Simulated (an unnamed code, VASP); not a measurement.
One calculation of CoO, two programs

The input INCAR:

```
ALGO     = Normal         # electronic algorithm
EDIFF    = 1E-7           # SCF threshold, eV
EDIFFG   = -0.005         # ionic threshold
ENCUT    = 600            # plane-wave cutoff, eV
GGA      = PS             # functional
IBRION   = 2              # ionic algorithm
ISIF     = 3              # what is computed and relaxed
ISMEAR   = 0              # smearing method
ISPIN    = 2              # spin polarisation
LASPH    = T              # aspherical terms in the spheres
LCHARG   = F              # write CHGCAR
LMAXMIX  = 4              # l up to which the mixer works
LORBIT   = 11             # projections on sites
LREAL    = F              # projectors in reciprocal space
LWAVE    = F              # write WAVECAR
MAGMOM   = 2.53 0.31      # initial moments
NELM     = 150            # most SCF steps
NSW      = 100            # ionic steps
PREC     = Accurate       # precision mode
SIGMA    = 0.1            # smearing width, eV
```

The input KPOINTS:

```
k-points
0
Gamma
  18 18 18
```

Contents of POSCAR:

```
CoO
1.0
    1.5280268310      0.8822067022      2.2121869874
   -1.5280268310      0.8822067022      2.2121869874
    0.0000000000     -1.7644134045      2.2121869874
Co O
1 1
Direct
    0.0000000000      0.0000000000      0.0000000000
    0.5000000000      0.5000000000      0.5000000000
```

Input for the unnamed code:

```yaml
crystal:
  lattice:
    - [1.5280268386, 0.8822067066, 2.212186963]
    - [-1.5280268386, 0.8822067066, 2.212186963]
    - [0.0, -1.7644134132, 2.212186963]
  atoms:
    - { symbol: Co, position: [0.0, 0.0, 0.0], spin: 2.53 }
    - { symbol: O, position: [0.5, 0.5, 0.5], spin: 0.31 }
basis:
  ecutwfc: 420
kpoints:
  mp_grid: { grid: [18, 18, 18] }
hamiltonian:
  xc: pbesol
scf:
  occupations: { method: gaussian, width: 0.1 }
output:
  forces: true
  stress: true
  eigenvalues: true
  populations: true
  write_density: true
  write_potential: true
  elf: true
  volumetric_format: npy
magnetization:
  spin_polarized: true
relax:
  adjacent_minimum: "off"
  f_tol: 0.005
  max_steps: 80
  cell: { stress_tol: 0.05 }
```

Alike in both runs: task relaxation of cell and atoms; functional PBEsol; k mesh 18 × 18 × 18; occupations gaussian, width 0.1 eV; collinear spin.

|  | VASP | unnamed code |
| --- | --- | --- |
| version | VASP 6.6.1 | unnamed code |
| potentials or method | VASP PAW PBE potentials, release 64 (Co, O) | scalar-relativistic, plane waves, PAW |
| plane-wave cutoff (eV) | 600 | 420 |
| valence electrons in the cell | 15 | 23 |

VASP gave:

- gap on the k mesh at the Fermi level, each at its own relaxed structure (eV): none
- net moment per atom (μB): 1.32
- size of the moment on the site where the two differ most (μB): 0.26
- relaxed volume (Å³/atom): 8.91
- relaxed length of the cell vector where the two differ most in proportion (Å): 2.828

What did the unnamed code give for the same quantities?

gap on the k mesh at the Fermi level, each at its own relaxed structure (eV): none; net moment per atom (μB): 1.36; size of the moment on the site where the two differ most (μB): 0.29; relaxed volume (Å³/atom): 8.96; relaxed length of the cell vector where the two differ most in proportion (Å): 2.832.

VASP's potentials were made for PBE, not for PBEsol. Site moments also hang on the region over which each program counts them. A gap of «none» marks a metal or a gap that the smearing closes. VASP's potentials hold 15 valence electrons a cell and the unnamed code's 23, so a difference there can come from the potentials and not from the codes.

Time and hardware:

- unnamed code: 55 s of wall time on 2 threads of an Arm Neoverse V2, started by `dft run input.yaml --threads 2 --pin off --max-ram 5120MiB --backend cpu --events-out ev --progress --plain --runs-dir out`.

Each run was timed once on a shared host, so it is rough. The unnamed code's time covers its whole relaxation, of 4 steps. The unnamed code was a development build.
